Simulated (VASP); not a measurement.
# GaB (P4/mmm) in VASP: settings compared

GaB is run at these levels: PBE, PBE0; tasks: single point.

Everything below comes from runs of VASP 6.6.1. Logs are shortened: lines on timing, memory, paths and dates and some standing lists are left out, and cuts for length are marked.

### Step 1. The cell of the first run

Symmetry: P4/mmm, No. 123, tetragonal system. The conventional cell has a = 2.663 Å, b = 2.663 Å, c = 3.170 Å, α = 90.00°, β = 90.00°, γ = 90.00°. Within 3.2 Å of Ga (site symmetry 4/mmm) lie 8 B at 2.46 Å and 6 Ga at 2.66 to 3.17 Å. B (site symmetry 4/mmm) has 8 Ga at 2.46 Å and 6 B at 2.66 to 3.17 Å within 3.2 Å.

### Step 2. Single point, PBE (11.24 Å³/atom)

INCAR reads:

```
SYSTEM = GaB
ALGO = Normal ; EDIFF = 1E-6
ENCUT = 500 ; GGA = PE
GGA_COMPAT = .FALSE. ; ISIF = 2
ISMEAR = -1 ; LASPH = .TRUE.
LCHARG = .FALSE. ; LREAL = .FALSE.
LWAVE = .FALSE. ; NBANDS = 15
NELM = 120 ; PREC = Accurate
SIGMA = 0.05
```

KPOINTS reads:

```
k-points
0
G
  10 10 8
  0 0 0
```

POSCAR reads:

```
GaB
1.0
    2.6627501442      0.0000000000      0.0000000000
    0.0000000000      2.6627501442      0.0000000000
    0.0000000000      0.0000000000      3.1701463609
Ga B
1 1
Direct
    0.5000000000      0.5000000000      0.5000000000
    0.0000000000      0.0000000000      0.0000000000
```

Potentials or basis: VASP PAW PBE potentials, release 64 (Ga_d, B).

The run is started by

```console
$ cat potpaw_PBE.64/Ga_d/POTCAR potpaw_PBE.64/B/POTCAR > POTCAR
$ mpirun -np 1 vasp_std > vasp.out
```

OUTCAR:

```text
SYSTEM = GaB
   EDIFF = 1E-6
   ENCUT = 500
   GGA = PE
   ISIF = 2
   ISMEAR = -1
   LASPH = .TRUE.
   LREAL = .FALSE.
   NELM = 120
   PREC = Accurate

 ion  position               nearest neighbor table
   1  0.500  0.500  0.500-   2 2.46   2 2.46   2 2.46   2 2.46   2 2.46   2 2.46   2 2.46   2 2.46

   2  0.000  0.000  0.000-   1 2.46   1 2.46   1 2.46   1 2.46   1 2.46   1 2.46   1 2.46   1 2.46

  LATTYP: Found a simple tetragonal cell.
 ALAT       =     2.6627501442
 C/A-ratio  =     1.1905534463

  Lattice vectors:

 A1 = (   2.6627501442,   0.0000000000,   0.0000000000)
 A2 = (   0.0000000000,   2.6627501442,   0.0000000000)
 A3 = (   0.0000000000,   0.0000000000,   3.1701463609)

Analysis of symmetry for initial positions (statically):
=====================================================================
 Subroutine PRICEL returns:
 Original cell was already a primitive cell.

 Routine SETGRP: Setting up the symmetry group for a
 simple tetragonal supercell.

 Subroutine GETGRP returns: Found 16 space group operations
 (whereof 16 operations were pure point group operations)
 out of a pool of 16 trial point group operations.

The static configuration has the point symmetry D_4h.

Analysis of symmetry for dynamics (positions and initial velocities):
=====================================================================
 Subroutine PRICEL returns:
 Original cell was already a primitive cell.

 Routine SETGRP: Setting up the symmetry group for a
 simple tetragonal supercell.

 Subroutine GETGRP returns: Found 16 space group operations
 (whereof 16 operations were pure point group operations)
 out of a pool of 16 trial point group operations.

The dynamic configuration has the point symmetry D_4h.

 Subroutine INISYM returns: Found 16 space group operations
 (whereof 16 operations are pure point group operations),
 and found     1 'primitive' translations

----------------------------------------------------------------------------------------

                                     Primitive cell

  volume of cell :      22.4771

  direct lattice vectors                    reciprocal lattice vectors
     2.662750144  0.000000000  0.000000000     0.375551571  0.000000000  0.000000000
     0.000000000  2.662750144  0.000000000     0.000000000  0.375551571  0.000000000
     0.000000000  0.000000000  3.170146361     0.000000000  0.000000000  0.315442849

[... 86 lines left out ...]
   NSW    =      0    number of steps for IOM
   IBRION =     -1    ionic relax: 0-MD 1-quasi-New 2-CG
   NFREE  =      0    steps in history (QN), initial steepest desc. (CG)
   ISIF   =      2    stress and relaxation
   ISYM   =      2    0-nonsym 1-usesym 2-fastsym
   POTIM  = 0.5000    time-step for ionic-motion
   TEBEG  =    0.0;   TEEND  =   0.0 temperature during run
   PSTRESS=    0.0 pullay stress
   NELECT =      16.0000    total number of electrons
   NUPDOWN=      -1.0000    fix difference up-down
   EMIN   =  10.00;   EMAX   =-10.00  energy-range for DOS
   EFERMI =   0.00;   METHOD = LEGACY
   ISMEAR =    -1;   SIGMA  =   0.05  broadening in eV -4-tet -1-fermi 0-gaus
   EFERMI_NEDOS =   21; number of points for ismear=-14 and -15
   IALGO  =     38    algorithm
   IMIX   =      4    mixing-type and parameters
     AMIX     =   0.40;   BMIX     =  1.00
     AMIX_MAG =   1.60;   BMIX_MAG =  1.00
  volume/ion in A,a.u.               =      11.24        75.84
  Fermi-wavevector in a.u.,A,eV,Ry     =   1.461733  2.762275 29.071078  2.136664
  Thomas-Fermi vector in A             =   2.578030
   LORBIT       =      0    0 simple, 1 ext, 2 COOP (PROOUT), +10 PAW based schemes
   GGA     = PE    functional components
   LHFCALC =     F    Hartree Fock is set to
   AEXX    =    0.0000 exact exchange contribution
   IVDW    =     0    specifies the selected vdW correction
   LEPSILON=     F    determine dielectric tensor
   LRPA    =     F    only Hartree local field effects (RPA)
 non-spin polarized calculation
  energy-cutoff  :      500.00
  volume of cell :       22.48
 maximum number of plane-waves:       584
 NGX is ok and might be reduce to    20

 number of electron      15.9999993 magnetization

 Free energy of the ion-electron system (eV)
  ---------------------------------------------------
  ext. energy  EPLUGINS =         0.00000000
  ---------------------------------------------------
  free energy    TOTEN  =        -7.11880601 eV

  energy without entropy =       -7.11348676  energy(sigma->0) =       -7.11614638

 E-fermi :   7.5559     XC(G=0): -12.2030

 val. band max:        7.5390708084   @ k =   0.2000   0.2000   0.1250
 cond. band min:       7.5585312840   @ k =   0.4000   0.4000   0.2500
 fundamental gap:      0.0194604756
 Fermi energy:         7.5558814755

 k-point     1 :       0.0000    0.0000    0.0000
  band No.  band energies     occupation
      1      -7.8666      2.00000
      2      -7.6933      2.00000
      3      -7.3226      2.00000
      4      -7.3226      2.00000
      5      -7.2680      2.00000
      6      -6.3463      2.00000
      7       5.7341      2.00000
      8       9.8263      0.00000
      9      10.3406      0.00000
     10      10.3406      0.00000
     11      17.1466      0.00000
     12      17.3434      0.00000
     13      21.5743      0.00000
     14      22.8058      0.00000
[... 401 lines left out ...]
      2      -7.5888      2.00000
      3      -7.4375      2.00000
      4      -7.3331      2.00000
      5      -7.3216      2.00000
      6      -5.3059      2.00000
      7       4.9143      2.00000
      8       6.4064      2.00000
      9      11.1790      0.00000
     10      12.1613      0.00000
     11      16.7136      0.00000
     12      18.0934      0.00000
     13      20.0564      0.00000
     14      21.6757      0.00000
     15      24.2546      0.00000

 [... further k-points ...]
[... 5 lines left out ...]
  --------------------------------------------------------------------------------------
  -------------------------------------------------------------------------------------
  Total        0.9867374      0.9867374      1.1176535      0.0000000      0.0000000     -0.0000000
  in kB       70.3350894     70.3350894     79.6668447      0.0000000      0.0000000     -0.0000000
  external PRESSURE =      73.4456745 kB  Pullay stress =       0.0000000 kB

 VOLUME and BASIS-vectors are now :
 -----------------------------------------------------------------------------
  energy-cutoff  :      500.00
  volume of cell :       22.48
      direct lattice vectors                 reciprocal lattice vectors
     2.662750144  0.000000000  0.000000000     0.375551571  0.000000000  0.000000000
     0.000000000  2.662750144  0.000000000     0.000000000  0.375551571  0.000000000
     0.000000000  0.000000000  3.170146361     0.000000000  0.000000000  0.315442849

 POSITION                                       TOTAL-FORCE (eV/Angst)
 -----------------------------------------------------------------------------------
      1.33138      1.33138      1.58507         0.000000      0.000000      0.000000
      0.00000      0.00000      0.00000         0.000000      0.000000      0.000000
 -----------------------------------------------------------------------------------
    total drift:                               -0.000000      0.000000      0.000000

  FREE ENERGIE OF THE ION-ELECTRON SYSTEM (eV)
  ---------------------------------------------------
  free  energy   TOTEN  =        -7.1188060058 eV

  energy  without entropy=       -7.1134867596  energy(sigma->0) =       -7.11614638
```

OSZICAR:

```text
N       E                     dE             d eps       ncg     rms          rms(c)
DAV:   1     0.631978688888E+02    0.63198E+02   -0.76489E+03  3279   0.186E+03
DAV:   2    -0.357866276064E+01   -0.66777E+02   -0.62367E+02  3612   0.306E+02
DAV:   3    -0.734016997372E+01   -0.37615E+01   -0.37323E+01  3668   0.541E+01
DAV:   4    -0.737064580224E+01   -0.30476E-01   -0.30472E-01  3731   0.527E+00
DAV:   5    -0.737093423995E+01   -0.28844E-03   -0.28843E-03  3872   0.510E-01    0.223E+00
DAV:   6    -0.714159738588E+01    0.22934E+00   -0.23306E-01  4506   0.123E+01    0.919E-01
DAV:   7    -0.712261796959E+01    0.18979E-01   -0.30124E-02  4309   0.146E+00    0.428E-01
DAV:   8    -0.711893325443E+01    0.36847E-02   -0.40584E-03  4269   0.890E-01    0.690E-02
DAV:   9    -0.711880536143E+01    0.12789E-03   -0.37428E-04  3850   0.390E-01    0.137E-02
DAV:  10    -0.711880569948E+01   -0.33805E-06   -0.12607E-05  3591   0.349E-02    0.573E-03
DAV:  11    -0.711880600585E+01   -0.30637E-06   -0.99355E-07  2660   0.146E-02
   1 F= -.71188060E+01 E0= -.71161464E+01  d E =-.531925E-02
```

stdout:

```text
POSCAR found type information on POSCAR GaB
 POSCAR found :  2 types and       2 ions
 scaLAPACK will be used
 LDA part: xc-table for (Slater+PW92), standard interpolation
 POSCAR, INCAR and KPOINTS ok, starting setup
 FFT: planning ... GRIDC
 FFT: planning ... GRID_SOFT
 FFT: planning ... GRID
 WAVECAR not read
 entering main loop
```

Wall time 15 s (1 thread of Intel Xeon (Emerald Rapids), shared host); peak memory 0.15 GiB.

What came out:

```
Free energy            : -7.1188 eV
Pressure               : 7.3 GPa
Band gap on the k mesh : zero (bands 8 and 9 overlap by 8.74 eV)
```

Stress tensor (GPa, compression positive):
```
7.03 0.00 0.00
0.00 7.03 0.00
0.00 0.00 7.97
```

Caveat: the cell stands under pressure.

### Step 3. Single point, PBE0

This run uses another cell than the first one, of 11.47 Å³/atom.

POSCAR reads:

```
GaB
1.0
    2.6891092566      0.0000000000      0.0000000000
    0.0000000000      2.6891092566      0.0000000000
    0.0000000000      0.0000000000      3.1733256077
Ga B
1 1
Direct
    0.5000000000      0.5000000000      0.5000000000
    0.0000000000      0.0000000000      0.0000000000
```

INCAR.step1 reads:

```
SYSTEM = GaB
ALGO = Normal ; EDIFF = 1E-5
ENCUT = 420 ; GGA = PE
GGA_COMPAT = .False. ; ISIF = 2
ISMEAR = -1 ; LASPH = .True.
LCHARG = .False. ; LREAL = .False.
LWAVE = .True. ; NBANDS = 15
NELM = 120 ; PREC = Accurate
SIGMA = 0.05
```

INCAR.step2 reads:

```
SYSTEM = GaB
AEXX = 0.25 ; ALGO = Normal
EDIFF = 1E-6 ; ENCUT = 420
GGA = PE ; GGA_COMPAT = .False.
ISIF = 2 ; ISMEAR = -1
ISTART = 1 ; LASPH = .True.
LCHARG = .False. ; LHFCALC = .True.
LREAL = .False. ; LWAVE = .False.
NBANDS = 15 ; NELM = 120
PREC = Accurate ; PRECFOCK = Normal
SIGMA = 0.05
```

KPOINTS reads:

```
k-points
0
Gamma
  5 5 4
  0 0 0
```

Potentials or basis: VASP PAW PBE potentials, release 64 (Ga_d, B).

The run is started by

```console
$ cat potpaw_PBE.64/Ga_d/POTCAR potpaw_PBE.64/B/POTCAR > POTCAR
$ cp INCAR.step1 INCAR
$ mpirun -np 1 vasp_std > vasp.out
$ cp INCAR.step2 INCAR
$ mpirun -np 1 vasp_std > vasp.out
```

OUTCAR:

```text
SYSTEM = GaB
   AEXX = 0.25
   EDIFF = 1E-6
   ENCUT = 420
   GGA = PE
   ISIF = 2
   ISMEAR = -1
   ISTART = 1
   LASPH = .True.
   LHFCALC = .True.
   LREAL = .False.
   NELM = 120
   PREC = Accurate
   PRECFOCK = Normal

 ion  position               nearest neighbor table
   1  0.500  0.500  0.500-   2 2.48   2 2.48   2 2.48   2 2.48   2 2.48   2 2.48   2 2.48   2 2.48

   2  0.000  0.000  0.000-   1 2.48   1 2.48   1 2.48   1 2.48   1 2.48   1 2.48   1 2.48   1 2.48

  LATTYP: Found a simple tetragonal cell.
 ALAT       =     2.6891092566
 C/A-ratio  =     1.1800657039
[... 514 lines left out ...]

  FORCE on cell =-STRESS in cart. coord.  units (eV):
  Direction    XX          YY          ZZ          XY          YZ          ZX
  --------------------------------------------------------------------------------------
  -------------------------------------------------------------------------------------
  Total       -0.0284770     -0.0284770     -0.0213912      0.0000000     -0.0000000     -0.0000000
  in kB       -1.9882620     -1.9882620     -1.4935286      0.0000000     -0.0000000     -0.0000000
  external PRESSURE =      -1.8233509 kB  Pullay stress =       0.0000000 kB

 VOLUME and BASIS-vectors are now :
 -----------------------------------------------------------------------------
  energy-cutoff  :      420.00
  volume of cell :       22.95
      direct lattice vectors                 reciprocal lattice vectors
     2.689109257  0.000000000  0.000000000     0.371870350  0.000000000  0.000000000
     0.000000000  2.689109257  0.000000000     0.000000000  0.371870350  0.000000000
     0.000000000  0.000000000  3.173325608     0.000000000  0.000000000  0.315126818

 POSITION                                       TOTAL-FORCE (eV/Angst)
 -----------------------------------------------------------------------------------
      1.34455      1.34455      1.58666         0.000000      0.000000      0.000000
      0.00000      0.00000      0.00000         0.000000      0.000000      0.000000
 -----------------------------------------------------------------------------------
    total drift:                                0.000000      0.000000     -0.000000

  FREE ENERGIE OF THE ION-ELECTRON SYSTEM (eV)
  ---------------------------------------------------
  free  energy   TOTEN  =        -8.7577154478 eV

  energy  without entropy=       -8.7521686727  energy(sigma->0) =       -8.75494206
```

OUTCAR.step1:

```text
SYSTEM = GaB
   EDIFF = 1E-5
   ENCUT = 420
   GGA = PE
   ISIF = 2
   ISMEAR = -1
   LASPH = .True.
[... 538 lines left out ...]
      1.34455      1.34455      1.58666         0.000000      0.000000      0.000000
      0.00000      0.00000      0.00000         0.000000      0.000000      0.000000
 -----------------------------------------------------------------------------------
    total drift:                                0.000000     -0.000000      0.000000

  FREE ENERGIE OF THE ION-ELECTRON SYSTEM (eV)
  ---------------------------------------------------
  free  energy   TOTEN  =        -7.1218611353 eV

  energy  without entropy=       -7.1143230295  energy(sigma->0) =       -7.11809208
```

OSZICAR.step1:

```text
N       E                     dE             d eps       ncg     rms          rms(c)
DAV:   1     0.545905934249E+02    0.54591E+02   -0.67407E+03   580   0.166E+03
DAV:   2    -0.424747006831E+01   -0.58838E+02   -0.54895E+02   610   0.262E+02
DAV:   3    -0.736446377667E+01   -0.31170E+01   -0.30964E+01   652   0.487E+01
DAV:   4    -0.738859041434E+01   -0.24127E-01   -0.24125E-01   610   0.449E+00
DAV:   5    -0.738879953253E+01   -0.20912E-03   -0.20912E-03   639   0.429E-01    0.222E+00
DAV:   6    -0.714885336896E+01    0.23995E+00   -0.23842E-01   783   0.119E+01    0.956E-01
DAV:   7    -0.712539473125E+01    0.23459E-01   -0.36789E-02   776   0.169E+00    0.416E-01
DAV:   8    -0.712202110028E+01    0.33736E-02   -0.39789E-03   727   0.943E-01    0.858E-02
DAV:   9    -0.712186101946E+01    0.16008E-03   -0.39383E-04   683   0.382E-01    0.158E-02
DAV:  10    -0.712186113529E+01   -0.11583E-06   -0.15730E-05   535   0.397E-02
   1 F= -.71218611E+01 E0= -.71180921E+01  d E =-.753811E-02
```

It took 7.4 min on 1 thread of Intel Xeon (Emerald Rapids), shared host; peak memory 0.13 GiB.

What came out:

| Property | Result |
| --- | --- |
| Free energy | -8.7577 eV |
| Pressure | -0.2 GPa |
| Band gap on the k mesh | zero (bands 8 and 9 overlap by 8.74 eV) |

Caveat: the k points lie up to 0.50 Å⁻¹ apart, too coarse for converged energies and pressures of a metal; the PAW data sets were made with another functional, which shifts forces and pressure a little.

The gap in the log of VASP goes by the Fermi energy; the results here count the filled bands.